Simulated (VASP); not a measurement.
# Se (P3_221) in VASP: notebook

Se is run at these levels: LDA; tasks: electric field gradients.

All numbers are computed with VASP 6.6.1; they aren't measurements. Logs are shortened: lines on timing, memory, paths and dates and some standing lists are left out, and cuts for length are marked.

### 1 The cell of the first run

The structure is trigonal, space group P3_221 (No. 154). Conventional cell: a = 4.355 Å, b = 4.355 Å, c = 4.949 Å, α = 90.00°, β = 90.00°, γ = 120.00°. Within 3.1 Å of Se (site symmetry 2) lie 2 Se at 2.32 Å.

### 2 Electric field gradients, LDA

INCAR

```
SYSTEM = Se
PREC     = Accurate       ! precision mode
ENCUT    = 520            ! plane-wave cutoff, eV
EDIFF    = 1E-8           ! SCF threshold, eV
ISMEAR   = -1             ! smearing method
SIGMA    = 0.03           ! smearing width, eV
LREAL    = .False.        ! projectors in reciprocal space
LASPH    = .True.         ! aspherical terms in the spheres
NELM     = 60             ! most SCF steps
ALGO     = Normal         ! electronic algorithm
ISIF     = 2              ! what is computed and relaxed
LWAVE    = .False.        ! write WAVECAR
LCHARG   = .False.        ! write CHGCAR
LEFG     = .True.       
NBANDS   = 16             ! bands
```

KPOINTS

```
Automatic mesh
0
Gamma
  8 8 6
  0 0 0
```

POSCAR

```
Se
1.0
    4.3551696776      0.0000000000      0.0000000000
   -2.1775848388      3.7716875786      0.0000000000
    0.0000000000      0.0000000000      4.9494500000
Se
3
Direct
    0.2170000000      0.0000000000      0.1666666667
    0.0000000000      0.2170000000      0.8333333333
    0.7830000000      0.7830000000      0.5000000000
```

Potentials or basis: VASP PAW LDA potentials, release 64 (Se).

Started as:

```bash
> cat potpaw_LDA.64/Se/POTCAR > POTCAR
> mpirun -np 1 vasp_std > vasp.out
```

OUTCAR:

```text
SYSTEM = Se
   PREC = Accurate
   ENCUT = 520
   EDIFF = 1E-8
   ISMEAR = -1
   LREAL = .False.
   LASPH = .True.
   NELM = 60
   ISIF = 2

 ion  position               nearest neighbor table
   1  0.217  0.000  0.167-   3 2.32   2 2.32
   2  0.000  0.217  0.833-   3 2.32   1 2.32
   3  0.783  0.783  0.500-   1 2.32   2 2.32

  LATTYP: Found a hexagonal cell.
 ALAT       =     4.3551696776
 C/A-ratio  =     1.1364539998

  Lattice vectors:

 A1 = (   4.3551696776,   0.0000000000,   0.0000000000)
 A2 = (  -2.1775848388,   3.7716875786,   0.0000000000)
 A3 = (   0.0000000000,   0.0000000000,   4.9494500000)

Analysis of symmetry for initial positions (statically):
=====================================================================
 Subroutine PRICEL returns:
 Original cell was already a primitive cell.

 Routine SETGRP: Setting up the symmetry group for a
 hexagonal supercell.

 Subroutine GETGRP returns: Found  6 space group operations
 (whereof  2 operations were pure point group operations)
 out of a pool of 24 trial point group operations.

The static configuration has the point symmetry C_2 .
 The point group associated with its full space group is D_3 .

Analysis of symmetry for dynamics (positions and initial velocities):
=====================================================================
 Subroutine PRICEL returns:
 Original cell was already a primitive cell.

 Routine SETGRP: Setting up the symmetry group for a
 hexagonal supercell.

 Subroutine GETGRP returns: Found  6 space group operations
 (whereof  2 operations were pure point group operations)
 out of a pool of 24 trial point group operations.

The dynamic configuration has the point symmetry C_2 .
 The point group associated with its full space group is D_3 .

 Subroutine INISYM returns: Found  6 space group operations
 (whereof  2 operations are pure point group operations),
 and found     1 'primitive' translations

----------------------------------------------------------------------------------------

                                     Primitive cell

  volume of cell :      81.3013

  direct lattice vectors                    reciprocal lattice vectors
     4.355169678  0.000000000  0.000000000     0.229612179  0.132566653  0.000000000
    -2.177584839  3.771687579  0.000000000     0.000000000  0.265133307  0.000000000
     0.000000000  0.000000000  4.949450000     0.000000000  0.000000000  0.202042651

  length of vectors
     4.355169678  4.355169678  4.949450000     0.265133307  0.265133307  0.202042651

  position of ions in fractional coordinates (direct lattice)
     0.217000000  0.000000000  0.166666667
     0.000000000  0.217000000  0.833333333
     0.783000000  0.783000000  0.500000000

  ion indices of the primitive-cell ions
   primitive index   ion index
                 1           1
                 2           2
                 3           3

----------------------------------------------------------------------------------------

 KPOINTS: Automatic mesh

Automatic generation of k-mesh.
 Grid dimensions read from file:
 generate k-points for:    8    8    6

 Generating k-lattice:

  Cartesian coordinates                     Fractional coordinates (reciprocal lattice)
     0.028701522  0.016570832  0.000000000     0.125000000  0.000000000  0.000000000
     0.000000000  0.033141663  0.000000000     0.000000000  0.125000000  0.000000000
     0.000000000  0.000000000  0.033673775     0.000000000  0.000000000  0.166666667

  Length of vectors
     0.033141663  0.033141663  0.033673775

  Shift w.r.t. Gamma in fractional coordinates (k-lattice)
     0.000000000  0.000000000  0.000000000

 Subroutine IBZKPT returns following result:
 ===========================================

 Found     50 irreducible k-points:

 Following reciprocal coordinates:
            Coordinates               Weight
  0.000000  0.000000  0.000000      1.000000
  0.125000 -0.000000  0.000000      6.000000
  0.250000 -0.000000  0.000000      6.000000
  0.375000  0.000000  0.000000      6.000000
  0.500000 -0.000000  0.000000      3.000000
  0.125000  0.125000  0.000000      6.000000
[... 16 lines left out ...]
 -0.125000  0.500000  0.166667     12.000000
  0.250000  0.250000  0.166667     12.000000
 [... further k-points ...]
   k-points           NKPTS =     50   k-points in BZ     NKDIM =     50   number of bands    NBANDS=     16
   number of dos      NEDOS =    301   number of ions     NIONS =      3
   total plane-waves  NPLWV =  40960
   dimension x,y,z NGX =    32 NGY =   32 NGZ =   40
   dimension x,y,z NGXF=    64 NGYF=   64 NGZF=   80
   ions per type =               3
   NGX,Y,Z   is equivalent  to a cutoff of  12.22, 12.22, 13.44 a.u.
   NGXF,Y,Z  is equivalent  to a cutoff of  24.43, 24.43, 26.87 a.u.
 SYSTEM =  Se
   PREC   = accura    normal or accurate (medium, high low for compatibility)
   ISTART =      0    job   : 0-new  1-cont  2-samecut
   ICHARG =      2    charge: 1-file 2-atom 10-const
   ISPIN  =      1    spin polarized calculation?
   LNONCOLLINEAR =      F non collinear calculations
   LSORBIT =      F    spin-orbit coupling
   LASPH  =      T    aspherical Exc in radial PAW
   ENCUT  =  520.0 eV  38.22 Ry    6.18 a.u.   8.10  8.10  9.20*2*pi/ulx,y,z
   NELM   =     60;   NELMIN=  2; NELMDL= -5     # of ELM steps
   EDIFF  = 0.1E-07   stopping-criterion for ELM
   LREAL  =      F    real-space projection
   EDIFFG = 0.1E-06   stopping-criterion for IOM
   NSW    =      0    number of steps for IOM
   IBRION =     -1    ionic relax: 0-MD 1-quasi-New 2-CG
   NFREE  =      0    steps in history (QN), initial steepest desc. (CG)
   ISIF   =      2    stress and relaxation
   ISYM   =      2    0-nonsym 1-usesym 2-fastsym
   POTIM  = 0.5000    time-step for ionic-motion
   TEBEG  =    0.0;   TEEND  =   0.0 temperature during run
   PSTRESS=    0.0 pullay stress
   NELECT =      18.0000    total number of electrons
   NUPDOWN=      -1.0000    fix difference up-down
   EMIN   =  10.00;   EMAX   =-10.00  energy-range for DOS
   EFERMI =   0.00;   METHOD = LEGACY
   ISMEAR =    -1;   SIGMA  =   0.03  broadening in eV -4-tet -1-fermi 0-gaus
   EFERMI_NEDOS =   21; number of points for ismear=-14 and -15
   IALGO  =     38    algorithm
   IMIX   =      4    mixing-type and parameters
     AMIX     =   0.40;   BMIX     =  1.00
     AMIX_MAG =   1.60;   BMIX_MAG =  1.00
  volume/ion in A,a.u.               =      27.10       182.88
  Fermi-wavevector in a.u.,A,eV,Ry     =   0.990375  1.871538 13.345180  0.980843
  Thomas-Fermi vector in A             =   2.122041
   LORBIT       =      0    0 simple, 1 ext, 2 COOP (PROOUT), +10 PAW based schemes
   GGA     = CA    functional components
   LHFCALC =     F    Hartree Fock is set to
   AEXX    =    0.0000 exact exchange contribution
   IVDW    =     0    specifies the selected vdW correction
   LEPSILON=     F    determine dielectric tensor
   LRPA    =     F    only Hartree local field effects (RPA)
 non-spin polarized calculation
  energy-cutoff  :      520.00
  volume of cell :       81.30
 maximum number of plane-waves:      2202
   NGX = 17   NGY = 17   NGZ = 19

 number of electron      17.9999995 magnetization

 Free energy of the ion-electron system (eV)
  ---------------------------------------------------
  ext. energy  EPLUGINS =         0.00000000
  ---------------------------------------------------
  free energy    TOTEN  =       -12.25768172 eV

  energy without entropy =      -12.25768172  energy(sigma->0) =      -12.25768172

 E-fermi :   3.2463     XC(G=0):  -9.1791

 val. band max:        2.7449408477   @ k =   0.5000  -0.0000   0.5000
 cond. band min:       3.7578601419   @ k =   0.3750   0.2500   0.5000
 fundamental gap:      1.0129192942
 Fermi energy:         3.2462900307

 k-point     1 :       0.0000    0.0000    0.0000
  band No.  band energies     occupation
      1     -13.4321      2.00000
      2      -9.1234      2.00000
      3      -9.1234      2.00000
      4      -1.2625      2.00000
      5      -1.2625      2.00000
      6      -1.0803      2.00000
[... 8 lines left out ...]
     15       8.9481      0.00000
     16      11.0284      0.00000
[... 419 lines left out ...]
 k-point    24 :       0.2500    0.2500    0.1667
  band No.  band energies     occupation
      1     -12.8726      2.00000
      2     -10.2296      2.00000
      3      -8.4857      2.00000
      4      -2.6826      2.00000
      5      -2.4057      2.00000
      6      -0.6771      2.00000
[... 8 lines left out ...]
     15      11.2413      0.00000
     16      12.1922      0.00000

 [... further k-points ...]
[... 5 lines left out ...]
  --------------------------------------------------------------------------------------
  -------------------------------------------------------------------------------------
  Total        0.4405807      0.4405807      1.6084022     -0.0000000     -0.0000000      0.0000000
  in kB        8.6823707      8.6823707     31.6962225     -0.0000000     -0.0000000      0.0000000
  external PRESSURE =      16.3536546 kB  Pullay stress =       0.0000000 kB

 VOLUME and BASIS-vectors are now :
 -----------------------------------------------------------------------------
  energy-cutoff  :      520.00
  volume of cell :       81.30
      direct lattice vectors                 reciprocal lattice vectors
     4.355169678  0.000000000  0.000000000     0.229612179  0.132566653  0.000000000
    -2.177584839  3.771687579  0.000000000     0.000000000  0.265133307  0.000000000
     0.000000000  0.000000000  4.949450000     0.000000000  0.000000000  0.202042651

 POSITION                                       TOTAL-FORCE (eV/Angst)
 -----------------------------------------------------------------------------------
      0.94507      0.00000      0.82491         0.977451     -0.000000     -0.000000
     -0.47254      0.81846      4.12454        -0.488725      0.846497      0.000000
      1.70505      2.95323      2.47472        -0.488725     -0.846497      0.000000
 -----------------------------------------------------------------------------------
    total drift:                               -0.000000     -0.000000     -0.000000

  FREE ENERGIE OF THE ION-ELECTRON SYSTEM (eV)
  ---------------------------------------------------
  free  energy   TOTEN  =       -12.2576817222 eV

  energy  without entropy=      -12.2576817209  energy(sigma->0) =      -12.25768172

 Electric field gradients (V/A^2)
---------------------------------------------------------------------
 ion       V_xx      V_yy      V_zz      V_xy      V_xz      V_yz
---------------------------------------------------------------------
   1     149.385  -340.470   191.085     0.000     0.000  -312.507
   2    -218.007    26.921   191.085  -212.113   270.639   156.253
   3    -218.007    26.921   191.086   212.114  -270.639   156.253
---------------------------------------------------------------------

 Electric field gradients after diagonalization (V/A^2)
 (convention: |V_zz| > |V_xx| > |V_yy|)
----------------------------------------------------------------------
 ion       V_xx      V_yy      V_zz     asymmetry (V_yy - V_xx)/ V_zz
----------------------------------------------------------------------
   1     335.549   149.385  -484.934       0.384
   2     335.549   149.385  -484.934       0.384
   3     335.550   149.385  -484.935       0.384
----------------------------------------------------------------------

           NMR quadrupolar parameters

 Cq : quadrupolar parameter    Cq=e*Q*V_zz/h
 eta: asymmetry parameters     (V_yy - V_xx)/ V_zz
 Q  : nuclear electric quadrupole moment in mb (millibarn)
----------------------------------------------------------------------
 ion       Cq(MHz)       eta       Q (mb)
----------------------------------------------------------------------
   1      -1.173       0.384       1.000
   2      -1.173       0.384       1.000
   3      -1.173       0.384       1.000
----------------------------------------------------------------------
```

Wall time 24 s (1 thread of Intel Xeon 8481C, shared host); peak memory 0.19 GiB.

Results:

- Free energy: -12.2577 eV
- Pressure: 1.6 GPa
- Largest force: 0.977 eV/Å
- Band gap on the k mesh: 1.01 eV (least direct gap 1.07 eV)
- Largest electric field gradient by atom: Se -484.9 V/Å²

Forces on the atoms (eV/Å):
```
Se   0.977  0.000  0.000
Se  -0.489  0.846  0.000
Se  -0.489 -0.846  0.000
```

Stress tensor (GPa, compression positive):
```
0.87 0.00 0.00
0.00 0.87 0.00
0.00 0.00 3.17
```

Electric field gradients, principal values (V/Å²):
| atom | least | middle | greatest (by size) |
| --- | --- | --- | --- |
| 1 Se | 149.385 | 335.549 | -484.934 |
| 2 Se | 149.385 | 335.549 | -484.934 |
| 3 Se | 149.385 | 335.550 | -484.935 |

Caveat: without QUAD_EFG the Cq values of the log hold for a quadrupole moment of 1 mb, not for the nuclei. A k mesh can miss the band edges.

(Continued in part 2 of 4.)
